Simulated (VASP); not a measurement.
# GePt (Pnma) in VASP: a series of runs

GePt is run at these levels: PBE; tasks: single point.

All numbers are computed with VASP 6.6.1; they aren't measurements. Logs are shortened: lines on timing, memory, paths and dates and some standing lists are left out, and cuts for length are marked.

## Step 1: The cell of the first run

The structure is orthorhombic, space group Pnma (No. 62). The conventional cell has a = 5.827 Å, b = 3.745 Å, c = 6.191 Å, α = 90.00°, β = 90.00°, γ = 90.00°. Ge (site symmetry m) has 6 Pt at 2.51 to 2.70 Å and 2 Ge at 3.07 Å within 3.3 Å. Within 3.3 Å of Pt (site symmetry m) lie 6 Ge at 2.51 to 2.70 Å and 4 Pt at 3.00 to 3.04 Å.

## Step 2: Single point, PBE

Input file INCAR:

```
SYSTEM = GePt
ALGO     = Normal         ! electronic algorithm
EDIFF    = 1E-7           ! SCF threshold, eV
ENCUT    = 520            ! plane-wave cutoff, eV
GGA      = PE             ! functional
ISIF     = 2              ! what is computed and relaxed
ISMEAR   = 0              ! smearing method
LASPH    = .True.         ! aspherical terms in the spheres
LCHARG   = .False.        ! write CHGCAR
LREAL    = .False.        ! projectors in reciprocal space
LWAVE    = .False.        ! write WAVECAR
NBANDS   = 58             ! bands
NELM     = 100            ! most SCF steps
PREC     = Accurate       ! precision mode
SIGMA    = 0.15           ! smearing width, eV
```

Input file KPOINTS:

```
k-points
0
Gamma
  6 10 6
  0 0 0
```

Input file POSCAR:

```
GePt
1.0
    5.8271351762      0.0000000000      0.0000000000
    0.0000000000      3.7445187411      0.0000000000
    0.0000000000      0.0000000000      6.1905450783
Ge Pt
4 4
Direct
    0.8132301603      0.7500000000      0.5874912879
    0.1867698397      0.2500000000      0.4125087121
    0.6867698397      0.2500000000      0.0874912879
    0.3132301603      0.7500000000      0.9125087121
    0.0017840208      0.7500000000      0.1930138331
    0.9982159792      0.2500000000      0.8069861669
    0.4982159792      0.2500000000      0.6930138331
    0.5017840208      0.7500000000      0.3069861669
```

Potentials or basis: VASP PAW PBE potentials, release 64 (Ge_d, Pt).

Command:

```bash
> cat potpaw_PBE.64/Ge_d/POTCAR potpaw_PBE.64/Pt/POTCAR > POTCAR
> mpirun -np 1 vasp_std > vasp.out
```

OUTCAR:

```text
SYSTEM = GePt
   EDIFF = 1E-7
   ENCUT = 520
   GGA = PE
   ISIF = 2
   ISMEAR = 0
   LASPH = .True.
   LREAL = .False.
   NELM = 100
   PREC = Accurate

 ion  position               nearest neighbor table
   1  0.813  0.750  0.587-   8 2.51   6 2.55   6 2.55   5 2.68   7 2.70   7 2.70
   2  0.187  0.250  0.413-   7 2.51   5 2.55   5 2.55   6 2.68   8 2.70   8 2.70
   3  0.687  0.250  0.087-   6 2.51   8 2.55   8 2.55   7 2.68   5 2.70   5 2.70
   4  0.313  0.750  0.913-   5 2.51   7 2.55   7 2.55   8 2.68   6 2.70   6 2.70
   5  0.002  0.750  0.193-   4 2.51   2 2.55   2 2.55   1 2.68   3 2.70   3 2.70   8 3.00   8 3.00
                             6 3.04   6 3.04
   6  0.998  0.250  0.807-   3 2.51   1 2.55   1 2.55   2 2.68   4 2.70   4 2.70   7 3.00   7 3.00
                             5 3.04   5 3.04
   7  0.498  0.250  0.693-   2 2.51   4 2.55   4 2.55   3 2.68   1 2.70   1 2.70   6 3.00   6 3.00
                             8 3.04   8 3.04
   8  0.502  0.750  0.307-   1 2.51   3 2.55   3 2.55   4 2.68   2 2.70   2 2.70   5 3.00   5 3.00
                             7 3.04   7 3.04

  LATTYP: Found a simple orthorhombic cell.
 ALAT       =     3.7445187411
 B/A-ratio  =     1.5561773299
 C/A-ratio  =     1.6532284938

  Lattice vectors:

 A1 = (   0.0000000000,  -3.7445187411,   0.0000000000)
 A2 = (   5.8271351762,   0.0000000000,   0.0000000000)
 A3 = (   0.0000000000,   0.0000000000,   6.1905450783)

Analysis of symmetry for initial positions (statically):
=====================================================================
 Subroutine PRICEL returns:
 Original cell was already a primitive cell.

 Routine SETGRP: Setting up the symmetry group for a
 simple orthorhombic supercell.

 Subroutine GETGRP returns: Found  8 space group operations
 (whereof  2 operations were pure point group operations)
 out of a pool of  8 trial point group operations.

The static configuration has the point symmetry S_2 .
 The point group associated with its full space group is D_2h.

Analysis of symmetry for dynamics (positions and initial velocities):
=====================================================================
 Subroutine PRICEL returns:
 Original cell was already a primitive cell.

 Routine SETGRP: Setting up the symmetry group for a
 simple orthorhombic supercell.

 Subroutine GETGRP returns: Found  8 space group operations
 (whereof  2 operations were pure point group operations)
 out of a pool of  8 trial point group operations.

The dynamic configuration has the point symmetry S_2 .
 The point group associated with its full space group is D_2h.

 Subroutine INISYM returns: Found  8 space group operations
 (whereof  2 operations are pure point group operations),
 and found     1 'primitive' translations

----------------------------------------------------------------------------------------

                                     Primitive cell

  volume of cell :     135.0766

  direct lattice vectors                    reciprocal lattice vectors
     5.827135176  0.000000000  0.000000000     0.171610915  0.000000000  0.000000000
     0.000000000  3.744518741  0.000000000     0.000000000  0.267057016  0.000000000
     0.000000000  0.000000000  6.190545078     0.000000000  0.000000000  0.161536664

  length of vectors
     5.827135176  3.744518741  6.190545078     0.171610915  0.267057016  0.161536664

  position of ions in fractional coordinates (direct lattice)
     0.813230160  0.750000000  0.587491288
     0.186769840  0.250000000  0.412508712
     0.686769840  0.250000000  0.087491288
     0.313230160  0.750000000  0.912508712
     0.001784021  0.750000000  0.193013833
     0.998215979  0.250000000  0.806986167
     0.498215979  0.250000000  0.693013833
     0.501784021  0.750000000  0.306986167

  ion indices of the primitive-cell ions
   primitive index   ion index
                 1           1
                 2           2
                 3           3
                 4           4
                 5           5
                 6           6
                 7           7
                 8           8

----------------------------------------------------------------------------------------

 KPOINTS: k-points

Automatic generation of k-mesh.
 Grid dimensions read from file:
 generate k-points for:    6   10    6

 Generating k-lattice:

  Cartesian coordinates                     Fractional coordinates (reciprocal lattice)
     0.028601819  0.000000000  0.000000000     0.166666667  0.000000000  0.000000000
     0.000000000  0.026705702  0.000000000     0.000000000  0.100000000  0.000000000
     0.000000000  0.000000000  0.026922777     0.000000000  0.000000000  0.166666667

  Length of vectors
     0.028601819  0.026705702  0.026922777

  Shift w.r.t. Gamma in fractional coordinates (k-lattice)
     0.000000000  0.000000000  0.000000000

 Subroutine IBZKPT returns following result:
 ===========================================

 Found     96 irreducible k-points:

 Following reciprocal coordinates:
            Coordinates               Weight
  0.000000  0.000000  0.000000      1.000000
  0.166667  0.000000  0.000000      2.000000
  0.333333  0.000000  0.000000      2.000000
  0.500000  0.000000  0.000000      1.000000
  0.000000  0.100000  0.000000      2.000000
  0.166667  0.100000  0.000000      4.000000
[... 16 lines left out ...]
  0.333333  0.500000  0.000000      2.000000
  0.500000  0.500000  0.000000      1.000000
 [... further k-points ...]
   k-points           NKPTS =     96   k-points in BZ     NKDIM =     96   number of bands    NBANDS=     58
   number of dos      NEDOS =    301   number of ions     NIONS =      8
   total plane-waves  NPLWV =  64512
   dimension x,y,z NGX =    48 NGY =   28 NGZ =   48
   dimension x,y,z NGXF=    96 NGYF=   56 NGZF=   96
   ions per type =               4   4
   NGX,Y,Z   is equivalent  to a cutoff of  13.69, 12.43, 12.89 a.u.
   NGXF,Y,Z  is equivalent  to a cutoff of  27.39, 24.86, 25.78 a.u.
 SYSTEM =  GePt
   PREC   = accura    normal or accurate (medium, high low for compatibility)
   ISTART =      0    job   : 0-new  1-cont  2-samecut
   ICHARG =      2    charge: 1-file 2-atom 10-const
   ISPIN  =      1    spin polarized calculation?
   LNONCOLLINEAR =      F non collinear calculations
   LSORBIT =      F    spin-orbit coupling
   LASPH  =      T    aspherical Exc in radial PAW
   ENCUT  =  520.0 eV  38.22 Ry    6.18 a.u.  10.83  6.96 11.51*2*pi/ulx,y,z
   NELM   =    100;   NELMIN=  2; NELMDL= -5     # of ELM steps
   EDIFF  = 0.1E-06   stopping-criterion for ELM
   LREAL  =      F    real-space projection
   EDIFFG = 0.1E-05   stopping-criterion for IOM
   NSW    =      0    number of steps for IOM
   IBRION =     -1    ionic relax: 0-MD 1-quasi-New 2-CG
   NFREE  =      0    steps in history (QN), initial steepest desc. (CG)
   ISIF   =      2    stress and relaxation
   ISYM   =      2    0-nonsym 1-usesym 2-fastsym
   POTIM  = 0.5000    time-step for ionic-motion
   TEBEG  =    0.0;   TEEND  =   0.0 temperature during run
   PSTRESS=    0.0 pullay stress
   NELECT =      96.0000    total number of electrons
   NUPDOWN=      -1.0000    fix difference up-down
   EMIN   =  10.00;   EMAX   =-10.00  energy-range for DOS
   EFERMI =   0.00;   METHOD = LEGACY
   ISMEAR =     0;   SIGMA  =   0.15  broadening in eV -4-tet -1-fermi 0-gaus
   EFERMI_NEDOS =   21; number of points for ismear=-14 and -15
   IALGO  =     38    algorithm
   IMIX   =      4    mixing-type and parameters
     AMIX     =   0.40;   BMIX     =  1.00
     AMIX_MAG =   1.60;   BMIX_MAG =  1.00
  volume/ion in A,a.u.               =      16.88       113.94
  Fermi-wavevector in a.u.,A,eV,Ry     =   1.460961  2.760816 29.040365  2.134407
  Thomas-Fermi vector in A             =   2.577349
   LORBIT       =      0    0 simple, 1 ext, 2 COOP (PROOUT), +10 PAW based schemes
   GGA     = PE    functional components
   LHFCALC =     F    Hartree Fock is set to
   AEXX    =    0.0000 exact exchange contribution
   IVDW    =     0    specifies the selected vdW correction
   LEPSILON=     F    determine dielectric tensor
   LRPA    =     F    only Hartree local field effects (RPA)
 non-spin polarized calculation
 Gauss-broadening in eV      SIGMA  =   0.15
  energy-cutoff  :      520.00
  volume of cell :      135.08
 maximum number of plane-waves:      3676
 NGX is ok and might be reduce to    48
   NGX = 21   NGY = 13   NGZ = 23

 number of electron      95.9999964 magnetization

 Free energy of the ion-electron system (eV)
  ---------------------------------------------------
  ext. energy  EPLUGINS =         0.00000000
  ---------------------------------------------------
  free energy    TOTEN  =       -46.19236662 eV

  energy without entropy =      -46.16870624  energy(sigma->0) =      -46.18053643

 E-fermi :   9.0825     XC(G=0): -12.2104

 val. band max:        9.0700721118   @ k =   0.1667   0.5000   0.1667
 cond. band min:       9.1009801010   @ k =   0.5000   0.2000   0.3333
 fundamental gap:      0.0309079891
 Fermi energy:         9.0824983727

 k-point     1 :       0.0000    0.0000    0.0000
  band No.  band energies     occupation
      1     -16.0287      2.00000
      2     -16.0216      2.00000
      3     -16.0216      2.00000
      4     -16.0187      2.00000
      5     -16.0082      2.00000
      6     -15.9983      2.00000
[... 50 lines left out ...]
     57      14.0998      0.00000
     58      14.5217      0.00000

 k-point     2 :       0.1667    0.0000    0.0000
  band No.  band energies     occupation
      1     -16.0281      2.00000
      2     -16.0220      2.00000
      3     -16.0211      2.00000
      4     -16.0185      2.00000
      5     -16.0078      2.00000
      6     -15.9991      2.00000
[... 50 lines left out ...]
     57      14.3882      0.00000
     58      14.6829      0.00000

 k-point     3 :       0.3333    0.0000    0.0000
  band No.  band energies     occupation
      1     -16.0266      2.00000
      2     -16.0230      2.00000
      3     -16.0199      2.00000
      4     -16.0184      2.00000
      5     -16.0065      2.00000
      6     -16.0013      2.00000
[... 1216 lines left out ...]
      3     -16.0172      2.00000
      4     -16.0172      2.00000
      5     -16.0011      2.00000
      6     -16.0011      2.00000
[... 50 lines left out ...]
     57      14.9769      0.00000
     58      15.0186      0.00000

 k-point    24 :       0.5000    0.5000    0.0000
  band No.  band energies     occupation
      1     -16.0168      2.00000
      2     -16.0168      2.00000
      3     -16.0168      2.00000
      4     -16.0168      2.00000
      5     -15.9997      2.00000
      6     -15.9997      2.00000
[... 50 lines left out ...]
     57      15.3378      0.00000
     58      15.3378      0.00000

 [... further k-points ...]
[... 5 lines left out ...]
  --------------------------------------------------------------------------------------
  -------------------------------------------------------------------------------------
  Total       -0.0031192      0.0007881     -0.0549822      0.0000000      0.0000000      0.0000000
  in kB       -0.0369976      0.0093480     -0.6521584      0.0000000      0.0000000      0.0000000
  external PRESSURE =      -0.2266027 kB  Pullay stress =       0.0000000 kB

 VOLUME and BASIS-vectors are now :
 -----------------------------------------------------------------------------
  energy-cutoff  :      520.00
  volume of cell :      135.08
      direct lattice vectors                 reciprocal lattice vectors
     5.827135176  0.000000000  0.000000000     0.171610915  0.000000000  0.000000000
     0.000000000  3.744518741  0.000000000     0.000000000  0.267057016  0.000000000
     0.000000000  0.000000000  6.190545078     0.000000000  0.000000000  0.161536664

 POSITION                                       TOTAL-FORCE (eV/Angst)
 -----------------------------------------------------------------------------------
      4.73880      2.80839      3.63689        -0.000548     -0.000000      0.002260
      1.08833      0.93613      2.55365         0.000548     -0.000000     -0.002260
      4.00190      0.93613      0.54162         0.000548     -0.000000      0.002260
      1.82523      2.80839      5.64893        -0.000548      0.000000     -0.002260
      0.01040      2.80839      1.19486        -0.004328     -0.000000     -0.004357
      5.81674      0.93613      4.99568         0.004328     -0.000000      0.004357
      2.90317      0.93613      4.29013         0.004328      0.000000     -0.004357
      2.92396      2.80839      1.90041        -0.004328     -0.000000      0.004357
 -----------------------------------------------------------------------------------
    total drift:                               -0.000000      0.000000     -0.000000

  FREE ENERGIE OF THE ION-ELECTRON SYSTEM (eV)
  ---------------------------------------------------
  free  energy   TOTEN  =       -46.1923666218 eV

  energy  without entropy=      -46.1687062445  energy(sigma->0) =      -46.18053643
```

It took 11 min on 1 thread of Intel Xeon Platinum 8488C (Sapphire Rapids), shared host; peak memory 0.64 GiB.

Results:

```
Free energy            : -46.1924 eV
Pressure               : 0.0 GPa
Largest force          : 0.006 eV/Å
Band gap on the k mesh : zero (bands 48 and 49 overlap by 1.37 eV)
```

Forces in eV/Å, atoms in the order of the input:
```
Ge  -0.001  0.000  0.002
Ge   0.001  0.000 -0.002
Ge   0.001  0.000  0.002
Ge  -0.001  0.000 -0.002
Pt  -0.004  0.000 -0.004
Pt   0.004  0.000  0.004
Pt   0.004  0.000 -0.004
Pt  -0.004  0.000  0.004
```

Caveat: spin-orbit coupling is left out, which moves the levels of the heavy elements.

## Step 3: Single point, PBE

Input file INCAR:

```
ALGO = Normal
EDIFF = 1E-6
ENCUT = 500
GGA = PE
GGA_COMPAT = False
ISIF = 2
ISMEAR = 0
LASPH = True
LCHARG = False
LREAL = False
LWAVE = False
NBANDS = 110
NELM = 120
PREC = Accurate
SIGMA = 0.1
```

Input file KPOINTS:

```
k-points
0
Gamma
  6 6 6
```

Input file POSCAR:

```
GePt
1.0
   -5.8273362735      3.7523535073      0.0000000000
    5.8273362735      3.7523535073      0.0000000000
    0.0000000000     -3.7523535073     -6.1757634811
Ge Pt
8 8
Direct
    0.6741754736      0.4875342924      0.4117097660
    0.1741754736      0.9875342924      0.4117097660
    0.8258245264      0.0124657076      0.5882902340
    0.3258245264      0.5124657076      0.5882902340
    0.7375342924      0.4241754736      0.9117097660
    0.2375342924      0.9241754736      0.9117097660
    0.7624657076      0.0758245264      0.0882902340
    0.2624657076      0.5758245264      0.0882902340
    0.2778445078      0.2796752594      0.8075197672
    0.7778445078      0.7796752594      0.8075197672
    0.2221554922      0.2203247406      0.1924802328
    0.7221554922      0.7203247406      0.1924802328
    0.5296752594      0.0278445078      0.3075197672
    0.0296752594      0.5278445078      0.3075197672
    0.9703247406      0.4721554922      0.6924802328
    0.4703247406      0.9721554922      0.6924802328
```

Potentials or basis: VASP PAW PBE potentials, release 64 (Ge_d, Pt).

Command:

```bash
> cat potpaw_PBE.64/Ge_d/POTCAR potpaw_PBE.64/Pt/POTCAR > POTCAR
> mpirun -np 1 vasp_std > vasp.out
```

Run time: 41 min. Hardware: 1 thread of Oxide Virtual Turin-like, shared host; peak memory 0.94 GiB.

Results (log left out):

```
Free energy            : -92.3735 eV
Pressure               : -0.1 GPa
Largest force          : 0.006 eV/Å
Band gap on the k mesh : zero (bands 96 and 97 overlap by 0.83 eV)
```

Forces on the atoms (eV/Å):
```
Ge   0.004  0.000  0.004
Ge   0.004  0.000  0.004
Ge  -0.004  0.000 -0.004
Ge  -0.004  0.000 -0.004
Ge  -0.004  0.000  0.004
Ge  -0.004  0.000  0.004
Ge   0.004  0.000 -0.004
Ge   0.004  0.000 -0.004
Pt   0.003  0.000  0.001
Pt   0.003  0.000  0.001
Pt  -0.003  0.000 -0.001
Pt  -0.003  0.000 -0.001
Pt  -0.003  0.000  0.001
Pt  -0.003  0.000  0.001
Pt   0.003  0.000 -0.001
Pt   0.003  0.000 -0.001
```

Levels at points of the mesh, in eV from the Fermi level:
| k point | band 93 | band 94 | band 95 | band 96 | band 97 | band 98 | band 99 | band 100 |
| --- | --- | --- | --- | --- | --- | --- | --- | --- |
| (0.00, 0.00, 0.00) | -2.32 | -1.36 | -1.30 | -0.89 | 0.66 | 0.79 | 2.41 | 2.41 |
| (0.50, 0.00, 0.00) | -1.10 | -1.10 | -0.35 | -0.35 | -0.07 | -0.07 | 1.02 | 1.02 |
| (0.50, 0.50, 0.00) | -2.04 | -2.04 | -0.02 | -0.02 | 0.50 | 0.50 | 0.96 | 0.96 |
| (0.00, 0.00, 0.50) | -1.73 | -1.73 | 0.00 | 0.00 | 0.58 | 0.58 | 0.58 | 0.58 |
| (0.50, 0.50, 0.50) | -1.27 | -1.27 | -0.13 | -0.13 | 0.72 | 0.72 | 1.72 | 1.72 |

Caveat: spin-orbit coupling is left out, which moves the levels of the heavy elements.

The gap in the log of VASP goes by the Fermi energy; the results here count the filled bands.